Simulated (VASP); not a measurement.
# Si7Ge (Fmm2) in VASP: single point with r2SCAN

Aim: the single point of Si7Ge with r2SCAN.

Everything below comes from runs of VASP 6.6.1. Logs are shortened: lines on timing, memory, paths and dates and some standing lists are left out, and cuts for length are marked.

## Step 1: The cell of the first run

It takes space group Fmm2 (No. 42, orthorhombic). Conventional cell: a = 7.733 Å, b = 7.733 Å, c = 21.872 Å, α = 90.00°, β = 90.00°, γ = 90.00°. Si (site symmetry m) has 1 Ge at 2.36 Å and 3 Si at 2.36 to 2.39 Å within 3.1 Å. Si (site symmetry m) has 3 Si at 2.36 Å and 1 Ge at 2.39 Å within 3.1 Å. Within 3.1 Å of Si (site symmetry mm2) lie 4 Si at 2.36 to 2.39 Å. Within 3.1 Å of Si (site symmetry mm2) lie 4 Si at 2.36 Å. Si (site symmetry 2) has 4 Si at 2.36 Å within 3.1 Å. Si (site symmetry 2) has 4 Si at 2.36 Å within 3.1 Å. Si (site symmetry m) has 3 Si at 2.36 Å and 1 Ge at 2.39 Å within 3.1 Å. Within 3.1 Å of Si (site symmetry m) lie 3 Si at 2.36 Å and 1 Ge at 2.39 Å.

## Step 2: Single point, r2SCAN (the part above a cut slid along it)

File POSCAR:

```
Si7Ge
1.0
    0.0000000000     -5.4679684317      0.0000000000
    0.0000000000      0.0000000000     -5.4679684317
   10.9359368634     -2.7339842158     -2.7339842158
Si Ge
14 2
Direct
    0.7160115522      0.7160115522      0.0631153791
    0.4660115522      0.4660115522      0.5631153791
    0.0315500000      0.0315500000      0.9369000000
    0.2815500000      0.2815500000      0.4369000000
    0.4065500000     -0.0934500000      0.1869000000
    0.1565500000     -0.3434500000      0.6869000000
   -0.0934500000      0.4065500000      0.1869000000
   -0.3434500000      0.1565500000      0.6869000000
    0.5922269313      0.0970884477      0.3106846209
    0.3422269314     -0.1529115522      0.8106846209
    0.0970884477      0.5922269313      0.3106846209
   -0.1529115522      0.3422269314      0.8106846209
    0.2208730686      0.2208730686      0.0631153791
   -0.0291269314     -0.0291269314      0.5631153791
   -0.4684500000     -0.4684500000      0.9369000000
   -0.2184500000     -0.2184500000      0.4369000000
```

File INCAR.step1:

```
SYSTEM = Si7Ge
PREC = Accurate ; ENCUT = 520
ISMEAR = 0 ; SIGMA = 0.05
LREAL = Auto ; LASPH = .TRUE.
NELM = 60 ; NBANDS = 56
ISYM = 0 ; GGA = PE
ALGO = Normal ; EDIFF = 1E-4
LWAVE = .TRUE. ; LCHARG = .FALSE.
KPAR = 4
```

File INCAR.step2:

```
SYSTEM = Si7Ge
PREC = Accurate ; ENCUT = 520
EDIFF = 1E-6 ; ISMEAR = 0
SIGMA = 0.05 ; LREAL = Auto
LASPH = .TRUE. ; NELM = 60
ALGO = Normal ; ISIF = 2
LWAVE = .FALSE. ; LCHARG = .TRUE.
METAGGA = R2SCAN ; LMIXTAU = .TRUE.
LVHAR = .TRUE. ; NBANDS = 56
ISYM = 0 ; ISTART = 1
KPAR = 4
```

File KPOINTS:

```
regular mesh
0
G
  6 6 3
  0 0 0
```

Potentials or basis: VASP PAW PBE potentials, release 64 (Si, Ge_d).

The run is started by

```console
$ cat potpaw_PBE.64/Si/POTCAR potpaw_PBE.64/Ge_d/POTCAR > POTCAR
$ cp INCAR.step1 INCAR
$ mpirun -np 4 vasp_std > vasp.out
$ cp INCAR.step2 INCAR
$ mpirun -np 4 vasp_std > vasp.out
```

OUTCAR:

```text
SYSTEM = Si7Ge
   PREC = Accurate
   ENCUT = 520
   EDIFF = 1E-6
   ISMEAR = 0
   LREAL = Auto
   LASPH = .TRUE.
   NELM = 60
   ISIF = 2
   METAGGA = R2SCAN
   ISYM = 0
   ISTART = 1

 ion  position               nearest neighbor table
   1  0.716  0.716  0.063-  15 2.36   7 2.36   5 2.36   3 2.39
   2  0.466  0.466  0.563-   4 2.36   6 2.36   8 2.36  16 2.39
   3  0.032  0.032  0.937-  10 2.36  12 2.36  13 2.39   1 2.39
   4  0.282  0.282  0.437-   2 2.36  11 2.36   9 2.36  14 2.36
   5  0.407  0.907  0.187-   9 2.36  13 2.36   1 2.36  11 2.36
   6  0.157  0.657  0.687-  12 2.36  14 2.36   2 2.36  10 2.36
[... 8 lines left out ...]
  15  0.532  0.532  0.937-   1 2.36  13 2.36  12 2.39  10 2.39
  16  0.782  0.782  0.437-  14 2.39  11 2.39   9 2.39   2 2.39

IMPORTANT INFORMATION: All symmetrisations will be switched off!
NOSYMM: (Re-)initialisation of all symmetry stuff for point group C_1.

----------------------------------------------------------------------------------------

                                     Primitive cell

  volume of cell :     326.9701

  direct lattice vectors                    reciprocal lattice vectors
     0.000000000 -5.467968432  0.000000000    -0.045720820 -0.182883280  0.000000000
     0.000000000  0.000000000 -5.467968432    -0.045720820  0.000000000 -0.182883280
    10.935936863 -2.733984216 -2.733984216     0.091441640  0.000000000  0.000000000

  length of vectors
     5.467968432  5.467968432 11.599312672     0.188511770  0.188511770  0.091441640

  position of ions in fractional coordinates (direct lattice)
     0.716011552  0.716011552  0.063115379
     0.466011552  0.466011552  0.563115379
     0.031550000  0.031550000  0.936900000
     0.281550000  0.281550000  0.436900000
     0.406550000  0.906550000  0.186900000
     0.156550000  0.656550000  0.686900000
[... 8 lines left out ...]
     0.531550000  0.531550000  0.936900000
     0.781550000  0.781550000  0.436900000

  ion indices of the primitive-cell ions
   primitive index   ion index
                 1           1
                 2           2
                 3           3
                 4           4
                 5           5
                 6           6
[... 8 lines left out ...]
                15          15
                16          16

----------------------------------------------------------------------------------------

 KPOINTS: regular mesh

Automatic generation of k-mesh.
 Grid dimensions read from file:
 generate k-points for:    6    6    3

 Generating k-lattice:

  Cartesian coordinates                     Fractional coordinates (reciprocal lattice)
    -0.007620137 -0.030480547  0.000000000     0.166666667  0.000000000  0.000000000
    -0.007620137  0.000000000 -0.030480547     0.000000000  0.166666667  0.000000000
     0.030480547  0.000000000  0.000000000     0.000000000  0.000000000  0.333333333

  Length of vectors
     0.031418628  0.031418628  0.030480547

  Shift w.r.t. Gamma in fractional coordinates (k-lattice)
     0.000000000  0.000000000  0.000000000

 -----------------------------------------------------------------------------
|                                                                             |
|           W    W    AA    RRRRR   N    N  II  N    N   GGGG   !!!           |
|           W    W   A  A   R    R  NN   N  II  NN   N  G    G  !!!           |
|           W    W  A    A  R    R  N N  N  II  N N  N  G       !!!           |
|           W WW W  AAAAAA  RRRRR   N  N N  II  N  N N  G  GGG   !            |
|           WW  WW  A    A  R   R   N   NN  II  N   NN  G    G                |
|           W    W  A    A  R    R  N    N  II  N    N   GGGG   !!!           |
|                                                                             |
|     Your reciprocal lattice and k-lattice belong to different lattice       |
|     classes:                                                                |
|                                                                             |
|        The reciprocal lattice is body-centered tetragonal,                  |
|        whereas your k-lattice is base-centered monoclinic.                  |
|                                                                             |
|     Results are often still useful ...                                      |
|                                                                             |
 -----------------------------------------------------------------------------

 WARNING: IBZKPT: internal override: KBLOWUP is changed to .FALSE.
      ... skipping the blow-up phase ...

 Subroutine IBZKPT returns following result:
 ===========================================

 Found     56 irreducible k-points:

 Following reciprocal coordinates:
            Coordinates               Weight
  0.000000  0.000000  0.000000      1.000000
  0.166667  0.000000 -0.000000      2.000000
  0.333333  0.000000  0.000000      2.000000
  0.500000  0.000000  0.000000      1.000000
  0.000000  0.166667 -0.000000      2.000000
  0.166667  0.166667 -0.000000      2.000000
[... 16 lines left out ...]
  0.333333  0.000000  0.333333      2.000000
  0.500000  0.000000  0.333333      2.000000
 [... further k-points ...]
   k-points           NKPTS =     56   k-points in BZ     NKDIM =     56   number of bands    NBANDS=     56
   number of dos      NEDOS =    301   number of ions     NIONS =     16
   total plane-waves  NPLWV = 158760
   dimension x,y,z NGX =    42 NGY =   42 NGZ =   90
   dimension x,y,z NGXF=    84 NGYF=   84 NGZF=  180
   ions per type =              14   2
   NGX,Y,Z   is equivalent  to a cutoff of  12.77, 12.77, 12.90 a.u.
   NGXF,Y,Z  is equivalent  to a cutoff of  25.54, 25.54, 25.80 a.u.
 SYSTEM =  Si7Ge
   PREC   = accura    normal or accurate (medium, high low for compatibility)
   ISTART =      1    job   : 0-new  1-cont  2-samecut
   ICHARG =      0    charge: 1-file 2-atom 10-const
   ISPIN  =      1    spin polarized calculation?
   LNONCOLLINEAR =      F non collinear calculations
   LSORBIT =      F    spin-orbit coupling
   LASPH  =      T    aspherical Exc in radial PAW
   ENCUT  =  520.0 eV  38.22 Ry    6.18 a.u.  10.17 10.17 21.57*2*pi/ulx,y,z
   NELM   =     60;   NELMIN=  2; NELMDL=  0     # of ELM steps
   EDIFF  = 0.1E-05   stopping-criterion for ELM
   LREAL  =      T    real-space projection
   EDIFFG = 0.1E-04   stopping-criterion for IOM
   NSW    =      0    number of steps for IOM
   IBRION =     -1    ionic relax: 0-MD 1-quasi-New 2-CG
   NFREE  =      0    steps in history (QN), initial steepest desc. (CG)
   ISIF   =      2    stress and relaxation
   ISYM   =      0    0-nonsym 1-usesym 2-fastsym
   POTIM  = 0.5000    time-step for ionic-motion
   TEBEG  =    0.0;   TEEND  =   0.0 temperature during run
   PSTRESS=    0.0 pullay stress
   NELECT =      84.0000    total number of electrons
   NUPDOWN=      -1.0000    fix difference up-down
   EMIN   =  10.00;   EMAX   =-10.00  energy-range for DOS
   EFERMI =   0.00;   METHOD = LEGACY
   ISMEAR =     0;   SIGMA  =   0.05  broadening in eV -4-tet -1-fermi 0-gaus
   EFERMI_NEDOS =   21; number of points for ismear=-14 and -15
   IALGO  =     38    algorithm
   IMIX   =      4    mixing-type and parameters
     AMIX     =   0.40;   BMIX     =  1.00
     AMIX_MAG =   1.60;   BMIX_MAG =  1.00
  volume/ion in A,a.u.               =      20.44       137.91
  Fermi-wavevector in a.u.,A,eV,Ry     =   1.040715  1.966667 14.736311  1.083088
  Thomas-Fermi vector in A             =   2.175304
   LORBIT       =      0    0 simple, 1 ext, 2 COOP (PROOUT), +10 PAW based schemes
   METAGGA = R2SCAN    functional components
   LHFCALC =     F    Hartree Fock is set to
   AEXX    =    0.0000 exact exchange contribution
   IVDW    =     0    specifies the selected vdW correction
   LEPSILON=     F    determine dielectric tensor
   LRPA    =     F    only Hartree local field effects (RPA)
 non-spin polarized calculation
 Gauss-broadening in eV      SIGMA  =   0.05
  energy-cutoff  :      520.00
  volume of cell :      326.97
 maximum number of plane-waves:      8850
 NGX is ok and might be reduce to    42

 number of electron      84.0000015 magnetization

 Free energy of the ion-electron system (eV)
  ---------------------------------------------------
  ext. energy  EPLUGINS =         0.00000000
  ---------------------------------------------------
  free energy    TOTEN  =      -150.50585537 eV

  energy without entropy =     -150.50585537  energy(sigma->0) =     -150.50585537

 E-fermi :   5.7743     XC(G=0):  -9.9736

 val. band max:        5.5663180521   @ k =   0.0000   0.0000   0.0000
 cond. band min:       6.2737788315   @ k =   0.0000   0.0000   0.3333
 fundamental gap:      0.7074607794
 Fermi energy:         5.7742583048

 k-point     1 :       0.0000    0.0000    0.0000
  band No.  band energies     occupation
      1     -19.2790      2.00000
      2     -19.2751      2.00000
      3     -19.2719      2.00000
      4     -19.2432      2.00000
      5     -19.2431      2.00000
      6     -19.2431      2.00000
[... 46 lines left out ...]
     53       7.8611      0.00000
     54       7.8656      0.00000

 k-point     2 :       0.1667    0.0000   -0.0000
  band No.  band energies     occupation
      1     -19.2790      2.00000
      2     -19.2751      2.00000
      3     -19.2719      2.00000
      4     -19.2432      2.00000
      5     -19.2431      2.00000
      6     -19.2431      2.00000
[... 46 lines left out ...]
     53       8.5719      0.00000
     54       8.7437      0.00000

 k-point     3 :       0.3333    0.0000    0.0000
  band No.  band energies     occupation
      1     -19.2790      2.00000
      2     -19.2751      2.00000
      3     -19.2719      2.00000
      4     -19.2431      2.00000
      5     -19.2431      2.00000
      6     -19.2431      2.00000
[... 46 lines left out ...]
     53       9.2472      0.00000
     54       9.5688      0.00000
[... 1084 lines left out ...]
 k-point    23 :       0.3333    0.0000    0.3333
  band No.  band energies     occupation
      1     -19.2790      2.00000
      2     -19.2751      2.00000
      3     -19.2719      2.00000
      4     -19.2431      2.00000
      5     -19.2431      2.00000
      6     -19.2431      2.00000
[... 46 lines left out ...]
     53       9.2472      0.00000
     54       9.5688      0.00000

 k-point    24 :       0.5000    0.0000    0.3333
  band No.  band energies     occupation
      1     -19.2790      2.00000
      2     -19.2752      2.00000
      3     -19.2719      2.00000
      4     -19.2431      2.00000
      5     -19.2431      2.00000
      6     -19.2431      2.00000
[... 46 lines left out ...]
     53      10.0153      0.00000
     54      10.2306      0.00000

 [... further k-points ...]

 [bands above 54 left out]

------------------------ aborting loop because EDIFF is reached ----------------------------------------

  FORCE on cell =-STRESS in cart. coord.  units (eV):
  Direction    XX          YY          ZZ          XY          YZ          ZX
  --------------------------------------------------------------------------------------
  -------------------------------------------------------------------------------------
  Total       -0.2843510     -0.2757352     -0.2757442     -0.0049457      0.0392897     -0.0049494
  in kB       -1.3933408     -1.3511225     -1.3511666     -0.0242343      0.1925223     -0.0242524
  external PRESSURE =      -1.3652100 kB  Pullay stress =       0.0000000 kB

 VOLUME and BASIS-vectors are now :
 -----------------------------------------------------------------------------
  energy-cutoff  :      520.00
  volume of cell :      326.97
      direct lattice vectors                 reciprocal lattice vectors
     0.000000000 -5.467968432  0.000000000    -0.045720820 -0.182883280  0.000000000
     0.000000000  0.000000000 -5.467968432    -0.045720820  0.000000000 -0.182883280
    10.935936863 -2.733984216 -2.733984216     0.091441640  0.000000000  0.000000000

 POSITION                                       TOTAL-FORCE (eV/Angst)
 -----------------------------------------------------------------------------------
      0.69023     -4.08769     -4.08769         0.025823     -0.451007     -0.451006
      6.15819     -4.08769     -4.08769         0.011360      0.025154      0.025153
     10.24588     -2.73398     -2.73398         0.209829      0.001924      0.001924
      4.77791     -2.73398     -2.73398         0.002918      0.000020      0.000020
      2.04393     -2.73398     -5.46797         0.000575     -0.000840     -0.000812
      7.51190     -2.73398     -5.46797         0.000970      0.001529      0.001508
[... 8 lines left out ...]
     10.24588     -5.46797     -5.46797        -0.244240     -0.004692     -0.004692
      4.77791     -5.46797     -5.46797        -0.006050     -0.004713     -0.004722
 -----------------------------------------------------------------------------------
    total drift:                               -0.001955     -0.013942     -0.013952

  FREE ENERGIE OF THE ION-ELECTRON SYSTEM (eV)
  ---------------------------------------------------
  free  energy   TOTEN  =      -150.5058553655 eV

  energy  without entropy=     -150.5058553655  energy(sigma->0) =     -150.50585537
```

It took 22 min on 4 MPI ranks of Oxide Virtual Turin-like, shared host; peak memory 0.83 GiB.

What came out:

```
Free energy            : -150.5059 eV
Pressure               : -0.1 GPa
Largest force          : 0.640 eV/Å
Band gap on the k mesh : 0.71 eV (least direct gap 0.88 eV)
```

Forces on the atoms (eV/Å):
```
Si   0.026 -0.451 -0.451
Si   0.011  0.025  0.025
Si   0.210  0.002  0.002
Si   0.003  0.000  0.000
Si   0.001 -0.001 -0.001
Si   0.001  0.002  0.002
Si   0.001 -0.001 -0.001
Si   0.001  0.002  0.002
Si  -0.010  0.026 -0.024
Si  -0.010  0.044 -0.042
Si  -0.010 -0.024  0.026
Si  -0.010 -0.042  0.044
Si   0.026  0.452  0.452
Si   0.010 -0.023 -0.023
Ge  -0.244 -0.005 -0.005
Ge  -0.006 -0.005 -0.005
```

Levels at points of the mesh, in eV from the valence-band top:
```
           k point  band 39  band 40  band 41  band 42  band 43  band 44  band 45  band 46
(0.00, 0.00, 0.00)    -1.94    -0.01     0.00     0.00     0.88     0.98     1.22     1.39
(0.50, 0.00, 0.00)    -1.84    -1.80    -1.36    -1.27     1.66     1.76     2.61     2.70
(0.00, 0.50, 0.00)    -1.84    -1.80    -1.36    -1.27     1.66     1.76     2.61     2.70
(0.50, 0.50, 0.00)    -1.29    -1.29    -1.23    -1.22     1.52     1.81     2.49     2.53
```

Caveat: the cell differs from its parent crystal (the part above a cut slid along it); the PAW data sets were made with another functional, which shifts forces and pressure a little.
